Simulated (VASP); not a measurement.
**CrSeS: single point with PBEsol**

The system is CrSeS, a slab with vacuum.

```
Cr S Se
1.0
     3.06951    0.00000    0.00000
    -1.53476    2.65828    0.00000
     0.00000    0.00000   29.80980
Cr S Se
1 1 1
Direct
  0.00000 0.00000 0.30467
  0.33333 0.66667 0.35193
  0.66667 0.33333 0.24915
```

| Property | Result |
| --- | --- |
| Program | VASP 6.6.1 |
| Task | single point |
| Functional | PBEsol |
| Potentials or basis | VASP PAW PBE potentials, release 64 (Cr_pv, S, Se) |
| Cutoff | 520 eV |
| k mesh | 12 × 12 × 1 |
| Occupations | fermi-dirac, width 0.02 eV |
| Spin | no spin polarisation |

```yaml
Largest_force: 0.027 eV/Å
Band_gap_on_the_k_mesh: zero (band 12 reaches -2.36 eV, above the bottom of band 13 at -2.36 eV)
```

Forces in eV/Å, atoms in the order of the input:
```
Cr   0.000  0.000  0.027
S    0.000  0.000 -0.009
Se   0.000  0.000 -0.017
```

Levels at points of the mesh, in eV from the Fermi level:
| k point | band 8 | band 9 | band 10 | band 11 | band 12 | band 13 | band 14 | band 15 | band 16 | band 17 |
| --- | --- | --- | --- | --- | --- | --- | --- | --- | --- | --- |
| (0.00, 0.00, 0.00) | -2.96 | -2.96 | -0.84 | -0.84 | -0.77 | 1.11 | 1.11 | 3.29 | 3.29 | 3.96 |
| (0.50, 0.00, 0.00) | -4.10 | -3.28 | -3.01 | -1.58 | -1.10 | 0.24 | 0.69 | 2.70 | 2.71 | 5.38 |

Wall time 3.7 min on 1 thread of Intel(R) Xeon(R) Platinum 8488C (Sapphire Rapids), on a shared host, peak memory 0.39 GiB.

Caveat: the PAW data sets were made with another functional, which shifts forces and pressure a little; the run has no spin polarisation. With open d or f shells a metallic result of PBEsol can be an artefact of self-interaction; +U or a hybrid may open a gap.
